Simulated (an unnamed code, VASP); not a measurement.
# B5As2: VASP beside the unnamed code

Contents of INCAR:

```
SYSTEM = B5As2
PREC     = Accurate       ! precision mode
ENCUT    = 500            ! plane-wave cutoff, eV
EDIFF    = 1E-7           ! SCF threshold, eV
ISMEAR   = 0              ! smearing method
SIGMA    = 0.2            ! smearing width, eV
LREAL    = .False.        ! projectors in reciprocal space
LASPH    = .True.         ! aspherical terms in the spheres
NELM     = 120            ! most SCF steps
ALGO     = Normal         ! electronic algorithm
ISIF     = 3              ! what is computed and relaxed
LWAVE    = .False.        ! write WAVECAR
LCHARG   = .False.        ! write CHGCAR
GGA      = PE             ! functional
IBRION   = 2              ! ionic algorithm
NSW      = 36             ! ionic steps
EDIFFG   = -0.08          ! ionic threshold
GGA_COMPAT= .False.      
NELMIN   = 4
```

The input KPOINTS:

```
regular mesh
0
Gamma
  5 5 3
  0 0 0
```

The input POSCAR:

```
B5As2
1.0
    4.0591232900      0.0000000000      0.0000000000
   -2.0295616400      3.5153038800      0.0000000000
    0.0000000000      0.0000000000      6.5205298400
B As
5 2
Direct
    0.4909635400      0.0000000000      0.0000000000
    0.0000000000      0.4909635400      0.0000000000
    0.5090364600      0.5090364600      0.0000000000
    0.0000000000      0.0000000000      0.8151454600
    0.0000000000      0.0000000000      0.1848545400
    0.0000000000      0.0000000000      0.5000000000
    0.0000000000      0.0000000000      0.0000000000
```

Input for the unnamed code:

```yaml
crystal:
  lattice:
    - [4.05912329, 0.0, 0.0]
    - [-2.02956164, 3.51530388, 0.0]
    - [0.0, 0.0, 6.52052984]
  atoms:
    - { symbol: B, position: [0.49096354, 0.0, 0.0] }
    - { symbol: B, position: [0.0, 0.49096354, 0.0] }
    - { symbol: B, position: [0.50903646, 0.50903646, 0.0] }
    - { symbol: B, position: [0.0, 0.0, 0.81514546] }
    - { symbol: B, position: [0.0, 0.0, 0.18485454] }
    - { symbol: As, position: [0.0, 0.0, 0.5] }
    - { symbol: As, position: [0.0, 0.0, 0.0] }
basis:
  ecutwfc: 420
kpoints:
  mp_grid: { grid: [5, 5, 3] }
hamiltonian:
  xc: pbe
scf:
  occupations: { method: gaussian, width: 0.2 }
  lower_state_search: "off"
output:
  forces: true
  stress: true
  eigenvalues: true
relax:
  adjacent_minimum: "off"
  f_tol: 0.08
  max_steps: 16
  cell: { stress_tol: 0.8 }
```

Alike in both runs: task relaxation of cell and atoms; functional PBE; k mesh 5 × 5 × 3; occupations gaussian, width 0.2 eV; no spin polarisation.

```csv
,VASP,unnamed code
version,VASP 6.6.1,unnamed code
potentials or method,"VASP PAW PBE potentials, release 64 (B, As), cutoff 500 eV","scalar-relativistic, plane waves, PAW"
valence electrons in the cell,25,45
```

```csv
,VASP,unnamed code,unnamed code less VASP
"gap on the k mesh at the Fermi level, each at its own relaxed structure (eV)",none,none,-
relaxed volume (Å³/atom),17.25,17.13,-0.116
relaxed length of the cell vector where the two differ most in proportion (Å),7.858,7.831,-0.0277
```

A gap of «none» marks a metal or a gap that the smearing closes. VASP's potentials hold 25 valence electrons a cell and the unnamed code's 45, so a difference there can come from the potentials and not from the codes.

Noted on VASP's run: the volume moved by over 15 %.

Run times:

|  | VASP | unnamed code |
| --- | --- | --- |
| wall time | not given | 33 s |
| run on | 1 core | 1 thread |
| processor | Intel Xeon 8259CL | Arm Neoverse V2 |
| launch command | `mpirun -np 1 vasp_std > vasp.out` | `dft run input.yaml --threads 1 --pin off --max-ram 2560MiB --backend cpu --events-out ev --progress --plain --runs-dir out` |

Each time is that of a single run on a host shared with other jobs, which can slow it. The unnamed code's time covers its whole relaxation, of 11 steps. The unnamed code was a development build.
